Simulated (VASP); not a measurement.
# Be3Te2Se (P-4m2) in VASP: relaxation of cell and atoms with PBE

Aim: the relaxation of cell and atoms of Be3Te2Se with PBE.

Everything below comes from runs of VASP 6.6.1. Logs are shortened: lines on timing, memory, paths and dates and some standing lists are left out, and cuts for length are marked.

### Step 1. The cell of the first run

It takes space group P-4m2 (No. 115, tetragonal). The conventional cell has a = 4.474 Å, b = 4.474 Å, c = 7.298 Å, α = 90.00°, β = 90.00°, γ = 90.00°. Be (site symmetry 2mm) has 1 Se at 1.61 Å within 2.1 Å. Be (site symmetry -4m2) has 4 Te at 3.10 Å and 8 Be at 3.77 Å within 4.1 Å. Te (site symmetry 2mm) has 4 Be at 2.24 to 3.10 Å and 2 Se at 2.69 Å within 3.2 Å. Within 2.1 Å of Se (site symmetry -4m2) lie 2 Be at 1.61 Å.

The cell was generated, and may not be a known phase.

### Step 2. Relaxation of cell and atoms, PBE

INCAR

```
PREC = Accurate
ENCUT = 600
EDIFF = 1E-7
ISMEAR = 0
SIGMA = 0.15
LREAL = F
LASPH = T
NELM = 120
ALGO = Normal
ISIF = 3
LWAVE = F
LCHARG = F
GGA = PE
IBRION = 2
NSW = 36
EDIFFG = -0.08
GGA_COMPAT = F
NELMIN = 4
```

KPOINTS

```
regular mesh
0
Gamma
  3 3 2
```

POSCAR

```
Be3Te2Se
1.0
    4.4739821400      0.0000000000      0.0000000000
    0.0000000000      4.4739821400      0.0000000000
    0.0000000000      0.0000000000      7.2981388400
Be Te Se
3 2 1
Direct
    0.5000000000      0.5000000000      0.7799221700
    0.5000000000      0.5000000000      0.2200778300
    0.0000000000      0.0000000000      0.5000000000
    0.0000000000      0.5000000000      0.7940758700
    0.5000000000      0.0000000000      0.2059241300
    0.5000000000      0.5000000000      0.0000000000
```

Potentials or basis: VASP PAW PBE potentials, release 64 (Be, Te, Se).

On the command line:

```console
> cat potpaw_PBE.64/Be/POTCAR potpaw_PBE.64/Te/POTCAR potpaw_PBE.64/Se/POTCAR > POTCAR
> mpirun -np 1 vasp_std > vasp.out
```

OUTCAR:

```text
PREC = Accurate
   ENCUT = 600
   EDIFF = 1E-7
   ISMEAR = 0
   LREAL = F
   LASPH = T
   NELM = 120
   ISIF = 3
   GGA = PE
   IBRION = 2
   NSW = 36
   EDIFFG = -0.08
   NELMIN = 4

 ion  position               nearest neighbor table
   1  0.500  0.500  0.780-   6 1.61   4 2.24   4 2.24
   2  0.500  0.500  0.220-   6 1.61   5 2.24   5 2.24
   3  0.000  0.000  0.500-
   4  0.000  0.500  0.794-   1 2.24   1 2.24   6 2.69   6 2.69
   5  0.500  0.000  0.206-   2 2.24   2 2.24   6 2.69   6 2.69
   6  0.500  0.500  0.000-   1 1.61   2 1.61   4 2.69   5 2.69   5 2.69   4 2.69

  LATTYP: Found a simple tetragonal cell.
 ALAT       =     4.4739821400
 C/A-ratio  =     1.6312400478

  Lattice vectors:

 A1 = (   4.4739821400,   0.0000000000,   0.0000000000)
 A2 = (   0.0000000000,   4.4739821400,   0.0000000000)
 A3 = (   0.0000000000,   0.0000000000,   7.2981388400)

Analysis of symmetry for initial positions (statically):
=====================================================================
 Subroutine PRICEL returns:
 Original cell was already a primitive cell.

 Routine SETGRP: Setting up the symmetry group for a
 simple tetragonal supercell.

 Subroutine GETGRP returns: Found  8 space group operations
 (whereof  8 operations were pure point group operations)
 out of a pool of 16 trial point group operations.

The static configuration has the point symmetry D_2d.

Analysis of symmetry for dynamics (positions and initial velocities):
=====================================================================
 Subroutine PRICEL returns:
 Original cell was already a primitive cell.

 Routine SETGRP: Setting up the symmetry group for a
 simple tetragonal supercell.

 Subroutine GETGRP returns: Found  8 space group operations
 (whereof  8 operations were pure point group operations)
 out of a pool of 16 trial point group operations.

The dynamic configuration has the point symmetry D_2d.

 Subroutine INISYM returns: Found  8 space group operations
 (whereof  8 operations are pure point group operations),
 and found     1 'primitive' translations

----------------------------------------------------------------------------------------

                                     Primitive cell

  volume of cell :     146.0833

  direct lattice vectors                    reciprocal lattice vectors
     4.473982140  0.000000000  0.000000000     0.223514527  0.000000000  0.000000000
     0.000000000  4.473982140  0.000000000     0.000000000  0.223514527  0.000000000
     0.000000000  0.000000000  7.298138840     0.000000000  0.000000000  0.137021235
[... 78 lines left out ...]
   NFREE  =      1    steps in history (QN), initial steepest desc. (CG)
   ISIF   =      3    stress and relaxation
   ISYM   =      2    0-nonsym 1-usesym 2-fastsym
   POTIM  = 0.5000    time-step for ionic-motion
   TEBEG  =    0.0;   TEEND  =   0.0 temperature during run
   PSTRESS=    0.0 pullay stress
   NELECT =      24.0000    total number of electrons
   NUPDOWN=      -1.0000    fix difference up-down
   EMIN   =  10.00;   EMAX   =-10.00  energy-range for DOS
   EFERMI =   0.00;   METHOD = LEGACY
   ISMEAR =     0;   SIGMA  =   0.15  broadening in eV -4-tet -1-fermi 0-gaus
   EFERMI_NEDOS =   21; number of points for ismear=-14 and -15
   IALGO  =     38    algorithm
   IMIX   =      4    mixing-type and parameters
     AMIX     =   0.40;   BMIX     =  1.00
     AMIX_MAG =   1.60;   BMIX_MAG =  1.00
  volume/ion in A,a.u.               =      24.35       164.30
  Fermi-wavevector in a.u.,A,eV,Ry     =   0.896627  1.694379 10.938262  0.803940
  Thomas-Fermi vector in A             =   2.019109
   LORBIT       =      0    0 simple, 1 ext, 2 COOP (PROOUT), +10 PAW based schemes
   GGA     = PE    functional components
   LHFCALC =     F    Hartree Fock is set to
   AEXX    =    0.0000 exact exchange contribution
   IVDW    =     0    specifies the selected vdW correction
   LEPSILON=     F    determine dielectric tensor
   LRPA    =     F    only Hartree local field effects (RPA)
 conjugate gradient relaxation of ions
 non-spin polarized calculation
 Gauss-broadening in eV      SIGMA  =   0.15
  energy-cutoff  :      600.00
  volume of cell :      146.08
 maximum number of plane-waves:      4896
 NGX is ok and might be reduce to    36

--------------------------------------- Ionic step        1  -------------------------------------------

 number of electron      23.9999999 magnetization

 Free energy of the ion-electron system (eV)
  ---------------------------------------------------
  ext. energy  EPLUGINS =         0.00000000
  ---------------------------------------------------
  free energy    TOTEN  =        -9.46270540 eV

  energy without entropy =       -9.45220836  energy(sigma->0) =       -9.45745688

------------------------ aborting loop because EDIFF is reached ----------------------------------------

  FORCE on cell =-STRESS in cart. coord.  units (eV):
  Direction    XX          YY          ZZ          XY          YZ          ZX
  --------------------------------------------------------------------------------------
  -------------------------------------------------------------------------------------
  Total       12.2784546     12.2784546     45.8942876      0.0000000      0.0000000      0.0000000
  in kB      134.6646726    134.6646726    503.3482949      0.0000000      0.0000000      0.0000000
  external PRESSURE =     257.5592134 kB  Pullay stress =       0.0000000 kB
[... 101 lines left out ...]
  FREE ENERGIE OF THE ION-ELECTRON SYSTEM (eV)
  ---------------------------------------------------
  free  energy   TOTEN  =       -15.5297114690 eV

  energy  without entropy=      -15.5073226472  energy(sigma->0) =      -15.51851706

[... ionic steps 4 to 23 ...]

--------------------------------------- Ionic step       24  -------------------------------------------

 number of electron      24.0000002 magnetization

------------------------ aborting loop because EDIFF is reached ----------------------------------------
[... 75 lines left out ...]
--------------------------------------- Ionic step       26  -------------------------------------------

 number of electron      24.0000002 magnetization

 Free energy of the ion-electron system (eV)
  ---------------------------------------------------
  ext. energy  EPLUGINS =         0.00000000
  ---------------------------------------------------
  free energy    TOTEN  =       -21.77223047 eV

  energy without entropy =      -21.77223047  energy(sigma->0) =      -21.77223047

 E-fermi :   3.4536     XC(G=0):  -7.9712

 val. band max:        2.7760107823   @ k =   0.0000   0.0000   0.5000
 cond. band min:       4.3289112078   @ k =   0.3333   0.3333   0.5000
 fundamental gap:      1.5529004255
 Fermi energy:         3.4536448922

 k-point     1 :       0.0000    0.0000    0.0000
  band No.  band energies     occupation
      1      -9.6715      2.00000
      2      -9.1211      2.00000
      3      -8.6319      2.00000
      4      -1.9538      2.00000
      5      -1.6227      2.00000
      6      -0.1614      2.00000
[... 136 lines left out ...]
  FREE ENERGIE OF THE ION-ELECTRON SYSTEM (eV)
  ---------------------------------------------------
  free  energy   TOTEN  =       -21.7722304687 eV

  energy  without entropy=      -21.7722304687  energy(sigma->0) =      -21.77223047

 reached required accuracy - stopping structural energy minimisation
```

OSZICAR:

```text
N       E                     dE             d eps       ncg     rms          rms(c)
DAV:   1     0.130473369678E+03    0.13047E+03   -0.97432E+03   192   0.131E+03
DAV:   2    -0.228672360352E-01   -0.13050E+03   -0.12885E+03   256   0.208E+02
DAV:   3    -0.115620157017E+02   -0.11539E+02   -0.11371E+02   248   0.705E+01
[... 335 lines left out ...]
DAV:   4    -0.217722360410E+02    0.81298E-05   -0.26004E-05   240   0.299E-02    0.224E-02
DAV:   5    -0.217722301369E+02    0.59041E-05   -0.29918E-05   248   0.286E-02    0.792E-03
DAV:   6    -0.217722305353E+02   -0.39836E-06   -0.31027E-06   216   0.105E-02    0.547E-03
DAV:   7    -0.217722304133E+02    0.12197E-06   -0.27332E-07   184   0.327E-03    0.206E-03
DAV:   8    -0.217722304687E+02   -0.55381E-07   -0.16540E-07   136   0.264E-03
  26 F= -.21772230E+02 E0= -.21772230E+02  d E =-.236007E-02
```

Run time: 8.8 min. Hardware: 1 thread of Intel Xeon (Emerald Rapids), shared host; peak memory 0.29 GiB.

What came out:

```
Free energy                           : -21.7722 eV
Relaxed volume                        : 26.32 Å³/atom
Relaxed cell                          : a = 4.100 Å, b = 4.100 Å, c = 9.391 Å, α = 90.00°, β = 90.00°, γ = 90.00°
Space group after relaxing (to 0.1 Å) : P-4m2 (No. 115)
Energy gained by relaxing             : 2051.6 meV/atom
Ionic steps                           : 26
Pressure after relaxing               : 0.1 GPa
Largest force after relaxing          : 0.035 eV/Å
Band gap on the k mesh                : 1.55 eV (least direct gap 1.91 eV)
```

Forces in eV/Å, atoms in the order of the input:
```
Be   0.000  0.000 -0.035
Be   0.000  0.000  0.035
Be   0.000  0.000  0.000
Te   0.000  0.000  0.013
Te   0.000  0.000 -0.013
Se   0.000  0.000  0.000
```

Stress tensor (GPa, compression positive):
```
 0.11  0.00  0.00
 0.00  0.11  0.00
 0.00  0.00 -0.02
```

Step by step:
```tsv
step	energy change (eV)	largest force (eV/Å)	pressure (GPa)	volume (Å³)
1	0.0000	12.5901	25.76	146.08
2	-4.1154	0.8372	-5.61	241.43
3	-6.0670	2.0875	-1.46	187.36
4	-6.0831	2.1610	-1.14	185.81
5	-6.0993	2.3793	-0.12	181.39
6	-6.6250	2.3646	-0.82	182.10
7	-8.1196	2.2178	-2.43	184.05
8	-9.9308	1.1671	-2.85	187.10
9	-10.4616	0.7254	-2.44	181.02
10	-10.9024	0.3740	-1.07	171.50
11	-10.9108	0.6033	-0.71	169.87
12	-11.0332	0.5350	-0.79	168.71
13	-11.2962	1.4725	-0.78	164.92
14	-11.1510	3.0831	0.58	156.08
15	-11.3665	2.0135	-0.60	162.39
16	-11.4672	2.0285	-0.34	161.08
17	-11.7391	1.9242	0.59	157.04
18	-11.9582	1.3821	3.12	148.49
19	-12.1849	0.9574	1.71	152.82
20	-12.2115	0.8120	1.21	154.80
21	-12.2640	0.5986	0.06	157.57
22	-12.2730	0.4706	-0.60	159.31
23	-12.3041	0.1527	-0.33	159.18
24	-12.3072	0.1411	-0.20	159.12
25	-12.3090	0.0821	-0.05	158.43
26	-12.3095	0.0354	0.07	157.89
```

Final structure:
```
Be Te Se
1.0
     4.10040    0.00000    0.00000
     0.00000    4.10040    0.00000
     0.00000    0.00000    9.39094
Be Te Se
3 2 1
Direct
  0.50000 0.50000 0.78887
  0.50000 0.50000 0.21113
  0.00000 0.00000 0.50000
  0.00000 0.50000 0.64793
  0.50000 0.00000 0.35207
  0.50000 0.50000 0.00000
```

Levels at points of the mesh, in eV from the valence-band top:
```
           k point  band 8  band 9  band 10  band 11  band 12  band 13  band 14  band 15  band 16
(0.00, 0.00, 0.00)   -1.69   -1.69    -1.42    -0.29    -0.29     1.90     1.94     2.34     2.79
(0.00, 0.00, 0.50)   -2.26   -1.87    -1.87     0.00     0.00     1.91     1.94     2.79     2.82
```

Caveat: the k points lie up to 0.51 Å⁻¹ apart in the final cell; a cell axis changed by over 15 % at a fixed basis, so the end point is rough; spin-orbit coupling is left out, which moves the levels of the heavy elements; the relaxation stopped at a loose force limit of 0.08 eV/Å, so its end isn't a converged minimum. A k mesh can miss the band edges.
